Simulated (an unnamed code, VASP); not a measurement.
# Two plane-wave programs on GaN

```
CELL_PARAMETERS angstrom
1.69499 -4.82487 0.00000
1.69499 4.82487 0.00000
0.00000 0.00000 3.50069
ATOMIC_POSITIONS crystal
Ga 0.63176 0.36824 0.75000
Ga 0.36824 0.63176 0.25000
N 0.86129 0.13871 0.75000
N 0.13871 0.86129 0.25000
```

Change from the starting cell: species swapped into the PbSe type (Cmcm, No. 63).

Alike in both runs: task relaxation of cell and atoms; functional PBE; k mesh 6 × 6 × 6; occupations gaussian, width 0.1 eV; no spin polarisation.

|  | VASP | unnamed code |
| --- | --- | --- |
| version | VASP 6.6.1 | unnamed code |
| potentials or method | VASP PAW PBE potentials, release 64 (Ga_d, N_h) | scalar-relativistic, plane waves, PAW |
| plane-wave cutoff (eV) | 1330 | 420 |
| valence electrons in the cell | 36 | 36 |

The unnamed code gave:

```
gap on the k mesh at the Fermi level, each at its own relaxed structure (eV)  : 0.69
relaxed volume (Å³/atom)                                                      : 12.71
relaxed length of the cell vector where the two differ most in proportion (Å) : 6.172
```

What did VASP give for the same quantities?

gap on the k mesh at the Fermi level, each at its own relaxed structure (eV): 0.65; relaxed volume (Å³/atom): 12.56; relaxed length of the cell vector where the two differ most in proportion (Å): 6.098.

Run times:

- unnamed code: 65 s of wall time on 1 thread of an Intel Xeon Platinum 8259CL (Skylake/Cascade Lake), started by `dft run input.yaml --threads 1 --pin off --max-ram 2560MiB --backend cpu --events-out ev --progress --plain --runs-dir out`.

Each time is that of a single run on a host shared with other jobs, which can slow it. The unnamed code's time covers its whole relaxation, of 16 steps. The unnamed code was a development build. These times show the scale of the cost.
